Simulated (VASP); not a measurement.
# Ti3Si2 (P-6m2) in VASP: a series of runs

Ti3Si2 is run at these levels: PBE; tasks: single point, relaxation of cell and atoms.

Everything below comes from runs of VASP 6.6.1. Logs are shortened: lines on timing, memory, paths and dates and some standing lists are left out, and cuts for length are marked.

## Step 1: The cell of the first run

Symmetry: P-6m2, No. 187, hexagonal system. Conventional cell: a = 4.017 Å, b = 4.017 Å, c = 4.933 Å, α = 90.00°, β = 90.00°, γ = 120.00°. Ti (site symmetry 3m) has 5 Ti at 2.42 to 2.64 Å and 6 Si at 2.62 to 2.64 Å within 3.2 Å. Ti (site symmetry -6m2) has 5 Si at 2.32 to 2.47 Å and 6 Ti at 2.64 Å within 3.1 Å. Si (site symmetry -6m2) has 8 Ti at 2.47 to 2.62 Å and 6 Si at 3.39 Å within 3.4 Å. Within 3.1 Å of Si (site symmetry -6m2) lie 9 Ti at 2.32 to 2.64 Å.

The cell was generated, and may not be a known phase.

## Step 2: Single point, PBE

Contents of INCAR:

```
PREC = Accurate
ENCUT = 520
EDIFF = 1E-6
ISMEAR = 0
SIGMA = 0.1
LREAL = False
LASPH = True
NELM = 60
ALGO = Normal
ISIF = 2
LWAVE = False
LCHARG = False
GGA = PE
NBANDS = 30
```

Contents of KPOINTS:

```
regular mesh
0
Gamma
  6 6 4
```

Contents of POSCAR:

```
Ti3Si2
1.0
    4.0168180400      0.0000000000      0.0000000000
   -2.0084090200      3.4786664700      0.0000000000
    0.0000000000      0.0000000000      4.9325070000
Ti Si
3 2
Direct
    0.0000000000      0.0000000000      0.7454000100
    0.0000000000      0.0000000000      0.2545999900
    0.6666666700      0.3333333300      0.0000000000
    0.6666666700      0.3333333300      0.5000000000
    0.3333333300      0.6666666700      0.0000000000
```

Potentials or basis: VASP PAW PBE potentials, release 64 (Ti_sv, Si).

Launch:

```
$ cat potpaw_PBE.64/Ti_sv/POTCAR potpaw_PBE.64/Si/POTCAR > POTCAR
$ mpirun -np 1 vasp_std > vasp.out
```

OUTCAR:

```text
PREC = Accurate
   ENCUT = 520
   EDIFF = 1E-6
   ISMEAR = 0
   LREAL = False
   LASPH = True
   NELM = 60
   ISIF = 2
   GGA = PE

 ion  position               nearest neighbor table
   1  0.000  0.000  0.745-   2 2.42   2 2.51   4 2.62   4 2.62   4 2.62   5 2.64   3 2.64   3 2.64
                             5 2.64   5 2.64   3 2.64
   2  0.000  0.000  0.255-   1 2.42   1 2.51   4 2.62   4 2.62   4 2.62   3 2.64   5 2.64   3 2.64
                             5 2.64   5 2.64   3 2.64
   3  0.667  0.333  0.000-   5 2.32   5 2.32   5 2.32   4 2.47   4 2.47   1 2.64   2 2.64   1 2.64
                             2 2.64   1 2.64   2 2.64
   4  0.667  0.333  0.500-   3 2.47   3 2.47   1 2.62   2 2.62   1 2.62   2 2.62   1 2.62   2 2.62

   5  0.333  0.667  0.000-   3 2.32   3 2.32   3 2.32   1 2.64   2 2.64   2 2.64   1 2.64   2 2.64
                             1 2.64

  LATTYP: Found a hexagonal cell.
 ALAT       =     4.0168180400
 C/A-ratio  =     1.2279637641

  Lattice vectors:

 A1 = (   4.0168180400,   0.0000000000,   0.0000000000)
 A2 = (  -2.0084090200,   3.4786664700,   0.0000000000)
 A3 = (   0.0000000000,   0.0000000000,   4.9325070000)

Analysis of symmetry for initial positions (statically):
=====================================================================
 Subroutine PRICEL returns:
 Original cell was already a primitive cell.

 Routine SETGRP: Setting up the symmetry group for a
 hexagonal supercell.

 Subroutine GETGRP returns: Found 12 space group operations
 (whereof 12 operations were pure point group operations)
 out of a pool of 24 trial point group operations.

The static configuration has the point symmetry D_3h.

Analysis of symmetry for dynamics (positions and initial velocities):
=====================================================================
 Subroutine PRICEL returns:
 Original cell was already a primitive cell.

 Routine SETGRP: Setting up the symmetry group for a
 hexagonal supercell.

 Subroutine GETGRP returns: Found 12 space group operations
 (whereof 12 operations were pure point group operations)
 out of a pool of 24 trial point group operations.

The dynamic configuration has the point symmetry D_3h.

 Subroutine INISYM returns: Found 12 space group operations
 (whereof 12 operations are pure point group operations),
 and found     1 'primitive' translations

----------------------------------------------------------------------------------------

                                     Primitive cell

  volume of cell :      68.9228

  direct lattice vectors                    reciprocal lattice vectors
     4.016818040  0.000000000  0.000000000     0.248953273  0.143733239  0.000000000
    -2.008409020  3.478666470  0.000000000     0.000000000  0.287466478  0.000000000
     0.000000000  0.000000000  4.932507000     0.000000000  0.000000000  0.202736661

  length of vectors
     4.016818040  4.016818044  4.932507000     0.287466479  0.287466478  0.202736661

  position of ions in fractional coordinates (direct lattice)
     0.000000000  0.000000000  0.745400010
     0.000000000  0.000000000  0.254599990
     0.666666670  0.333333330  0.000000000
     0.666666670  0.333333330  0.500000000
     0.333333330  0.666666670  0.000000000

  ion indices of the primitive-cell ions
   primitive index   ion index
                 1           1
                 2           2
                 3           3
                 4           4
                 5           5

----------------------------------------------------------------------------------------

 KPOINTS: regular mesh

Automatic generation of k-mesh.
 Grid dimensions read from file:
 generate k-points for:    6    6    4

 Generating k-lattice:

  Cartesian coordinates                     Fractional coordinates (reciprocal lattice)
     0.041492212  0.023955540  0.000000000     0.166666667  0.000000000  0.000000000
     0.000000000  0.047911080  0.000000000     0.000000000  0.166666667  0.000000000
     0.000000000  0.000000000  0.050684165     0.000000000  0.000000000  0.250000000

  Length of vectors
     0.047911080  0.047911080  0.050684165

  Shift w.r.t. Gamma in fractional coordinates (k-lattice)
     0.000000000  0.000000000  0.000000000

 Subroutine IBZKPT returns following result:
 ===========================================

 Found     21 irreducible k-points:

 Following reciprocal coordinates:
            Coordinates               Weight
  0.000000  0.000000  0.000000      1.000000
  0.166667  0.000000  0.000000      6.000000
  0.333333  0.000000  0.000000      6.000000
  0.500000  0.000000  0.000000      3.000000
  0.166667  0.166667  0.000000      6.000000
  0.333333  0.166667  0.000000     12.000000
[... 13 lines left out ...]
  0.333333  0.166667  0.500000     12.000000
  0.333333  0.333333  0.500000      2.000000
   k-points           NKPTS =     21   k-points in BZ     NKDIM =     21   number of bands    NBANDS=     30
   number of dos      NEDOS =    301   number of ions     NIONS =      5
   total plane-waves  NPLWV =  36000
   dimension x,y,z NGX =    30 NGY =   30 NGZ =   40
   dimension x,y,z NGXF=    60 NGYF=   60 NGZF=   80
   ions per type =               3   2
   NGX,Y,Z   is equivalent  to a cutoff of  12.42, 12.42, 13.48 a.u.
   NGXF,Y,Z  is equivalent  to a cutoff of  24.83, 24.83, 26.96 a.u.
 SYSTEM =  unknown system
   PREC   = accura    normal or accurate (medium, high low for compatibility)
   ISTART =      0    job   : 0-new  1-cont  2-samecut
   ICHARG =      2    charge: 1-file 2-atom 10-const
   ISPIN  =      1    spin polarized calculation?
   LNONCOLLINEAR =      F non collinear calculations
   LSORBIT =      F    spin-orbit coupling
   LASPH  =      T    aspherical Exc in radial PAW
   ENCUT  =  520.0 eV  38.22 Ry    6.18 a.u.   7.47  7.47  9.17*2*pi/ulx,y,z
   NELM   =     60;   NELMIN=  2; NELMDL= -5     # of ELM steps
   EDIFF  = 0.1E-05   stopping-criterion for ELM
   LREAL  =      F    real-space projection
   EDIFFG = 0.1E-04   stopping-criterion for IOM
   NSW    =      0    number of steps for IOM
   IBRION =     -1    ionic relax: 0-MD 1-quasi-New 2-CG
   NFREE  =      0    steps in history (QN), initial steepest desc. (CG)
   ISIF   =      2    stress and relaxation
   ISYM   =      2    0-nonsym 1-usesym 2-fastsym
   POTIM  = 0.5000    time-step for ionic-motion
   TEBEG  =    0.0;   TEEND  =   0.0 temperature during run
   PSTRESS=    0.0 pullay stress
   NELECT =      44.0000    total number of electrons
   NUPDOWN=      -1.0000    fix difference up-down
   EMIN   =  10.00;   EMAX   =-10.00  energy-range for DOS
   EFERMI =   0.00;   METHOD = LEGACY
   ISMEAR =     0;   SIGMA  =   0.10  broadening in eV -4-tet -1-fermi 0-gaus
   EFERMI_NEDOS =   21; number of points for ismear=-14 and -15
   IALGO  =     38    algorithm
   IMIX   =      4    mixing-type and parameters
     AMIX     =   0.40;   BMIX     =  1.00
     AMIX_MAG =   1.60;   BMIX_MAG =  1.00
  volume/ion in A,a.u.               =      13.78        93.02
  Fermi-wavevector in a.u.,A,eV,Ry     =   1.409629  2.663813 27.035511  1.987054
  Thomas-Fermi vector in A             =   2.531665
   LORBIT       =      0    0 simple, 1 ext, 2 COOP (PROOUT), +10 PAW based schemes
   GGA     = PE    functional components
   LHFCALC =     F    Hartree Fock is set to
   AEXX    =    0.0000 exact exchange contribution
   IVDW    =     0    specifies the selected vdW correction
   LEPSILON=     F    determine dielectric tensor
   LRPA    =     F    only Hartree local field effects (RPA)
 non-spin polarized calculation
 Gauss-broadening in eV      SIGMA  =   0.10
  energy-cutoff  :      520.00
  volume of cell :       68.92
 maximum number of plane-waves:      1876
 NGX is ok and might be reduce to    30

 number of electron      43.9999996 magnetization

 Free energy of the ion-electron system (eV)
  ---------------------------------------------------
  ext. energy  EPLUGINS =         0.00000000
  ---------------------------------------------------
  free energy    TOTEN  =       -33.49836726 eV

  energy without entropy =      -33.45977446  energy(sigma->0) =      -33.47907086

 E-fermi :  10.2548     XC(G=0): -11.9780

 val. band max:       10.2543036059   @ k =   0.5000   0.0000   0.0000
 cond. band min:      10.2560219674   @ k =   0.3333   0.3333   0.0000
 fundamental gap:      0.0017183615
 Fermi energy:        10.2548469998

 k-point     1 :       0.0000    0.0000    0.0000
  band No.  band energies     occupation
      1     -46.0989      2.00000
      2     -45.8223      2.00000
      3     -45.3736      2.00000
      4     -23.0373      2.00000
      5     -22.5033      2.00000
      6     -22.5033      2.00000
[... 22 lines left out ...]
     29      14.6416      0.00000
     30      14.6416      0.00000

 k-point     2 :       0.1667    0.0000    0.0000
  band No.  band energies     occupation
      1     -46.0931      2.00000
      2     -45.8220      2.00000
      3     -45.3792      2.00000
      4     -23.0556      2.00000
      5     -22.5223      2.00000
      6     -22.4883      2.00000
[... 22 lines left out ...]
     29      14.4675      0.00000
     30      14.6443      0.00000

 k-point     3 :       0.3333    0.0000    0.0000
  band No.  band energies     occupation
      1     -46.0810      2.00000
      2     -45.8213      2.00000
      3     -45.3907      2.00000
      4     -23.0887      2.00000
      5     -22.5580      2.00000
      6     -22.4645      2.00000
[... 22 lines left out ...]
     29      13.4632      0.00000
     30      13.6340      0.00000

 k-point     4 :       0.5000    0.0000    0.0000
  band No.  band energies     occupation
      1     -46.0749      2.00000
      2     -45.8209      2.00000
      3     -45.3966      2.00000
      4     -23.1039      2.00000
      5     -22.5749      2.00000
      6     -22.4554      2.00000
[... 22 lines left out ...]
     29      13.0059      0.00000
     30      13.4913      0.00000

 k-point     5 :       0.1667    0.1667    0.0000
  band No.  band energies     occupation
      1     -46.0841      2.00000
      2     -45.8214      2.00000
      3     -45.3878      2.00000
      4     -23.0803      2.00000
      5     -22.5607      2.00000
      6     -22.4577      2.00000
[... 22 lines left out ...]
     29      13.7436      0.00000
     30      13.7590      0.00000
[... 427 lines left out ...]
     29      13.2262      0.00000
     30      13.7110      0.00000

 k-point    19 :       0.1667    0.1667    0.5000
  band No.  band energies     occupation
      1     -45.9699      2.00000
      2     -45.9426      2.00000
      3     -45.3842      2.00000
      4     -22.4745      2.00000
      5     -22.4421      2.00000
      6     -22.4279      2.00000
[... 22 lines left out ...]
     29      13.2642      0.00000
     30      14.2027      0.00000

 k-point    20 :       0.3333    0.1667    0.5000
  band No.  band energies     occupation
      1     -45.9693      2.00000
      2     -45.9309      2.00000
      3     -45.3956      2.00000
      4     -22.5177      2.00000
      5     -22.4581      2.00000
      6     -22.4267      2.00000
[... 22 lines left out ...]
     29      13.3109      0.00000
     30      13.6919      0.00000

 k-point    21 :       0.3333    0.3333    0.5000
  band No.  band energies     occupation
      1     -45.9691      2.00000
      2     -45.9270      2.00000
      3     -45.3995      2.00000
      4     -22.5441      2.00000
      5     -22.4644      2.00000
      6     -22.4159      2.00000
[... 22 lines left out ...]
     29      12.8569      0.00000
     30      13.7911      0.00000

------------------------ aborting loop because EDIFF is reached ----------------------------------------

  FORCE on cell =-STRESS in cart. coord.  units (eV):
  Direction    XX          YY          ZZ          XY          YZ          ZX
  --------------------------------------------------------------------------------------
  -------------------------------------------------------------------------------------
  Total       17.0672434     17.0672435     18.7651721      0.0000000      0.0000000      0.0000000
  in kB      396.7448565    396.7448576    436.2148784      0.0000000      0.0000000      0.0000000
  external PRESSURE =     409.9015308 kB  Pullay stress =       0.0000000 kB

 VOLUME and BASIS-vectors are now :
 -----------------------------------------------------------------------------
  energy-cutoff  :      520.00
  volume of cell :       68.92
      direct lattice vectors                 reciprocal lattice vectors
     4.016818040  0.000000000  0.000000000     0.248953273  0.143733239  0.000000000
    -2.008409020  3.478666470  0.000000000     0.000000000  0.287466478  0.000000000
     0.000000000  0.000000000  4.932507000     0.000000000  0.000000000  0.202736661

 POSITION                                       TOTAL-FORCE (eV/Angst)
 -----------------------------------------------------------------------------------
      0.00000      0.00000      3.67669         0.000000      0.000000      0.364360
      0.00000      0.00000      1.25582         0.000000      0.000000     -0.364360
      2.00841      1.15956      0.00000        -0.000000     -0.000000      0.000000
      2.00841      1.15956      2.46625         0.000000     -0.000000      0.000000
     -0.00000      2.31911      0.00000         0.000000     -0.000000      0.000000
 -----------------------------------------------------------------------------------
    total drift:                               -0.000044      0.000025     -0.000000

  FREE ENERGIE OF THE ION-ELECTRON SYSTEM (eV)
  ---------------------------------------------------
  free  energy   TOTEN  =       -33.4983672570 eV

  energy  without entropy=      -33.4597744561  energy(sigma->0) =      -33.47907086
```

It took 55 s on 1 thread of Intel Xeon Platinum 8259CL at 2.50GHz (Skylake/Cascade Lake), shared host; peak memory 0.19 GiB.

What came out:

```yaml
Free_energy: -33.4984 eV
Pressure: 41.0 GPa
Largest_force: 0.364 eV/Å
Band_gap_on_the_k_mesh: zero (bands 22 and 23 overlap by 0.23 eV)
```

Forces on the atoms (eV/Å):
```
Ti   0.000  0.000  0.364
Ti   0.000  0.000 -0.364
Ti   0.000  0.000  0.000
Si   0.000  0.000  0.000
Si   0.000  0.000  0.000
```

Levels at points of the mesh, in eV from the Fermi level:
```tsv
k point	band 18	band 19	band 20	band 21	band 22	band 23	band 24	band 25	band 26	band 27
(0.00, 0.00, 0.00)	-1.60	-1.10	-1.10	-1.06	-1.06	0.07	0.07	2.64	3.07	3.07
(0.50, 0.00, 0.00)	-2.07	-1.58	-1.52	-1.08	-0.15	-0.04	0.00	1.33	1.89	2.18
(0.00, 0.00, 0.50)	-2.49	-2.49	-0.34	0.06	0.06	0.15	0.15	1.79	2.17	3.21
(0.50, 0.00, 0.50)	-1.93	-1.92	-0.56	-0.39	-0.15	0.28	0.49	1.02	1.32	1.68
```

Caveat: the cell stands under pressure.

(Continued in part 2 of 2.)

The gap in the log of VASP goes by the Fermi energy; the results here count the filled bands.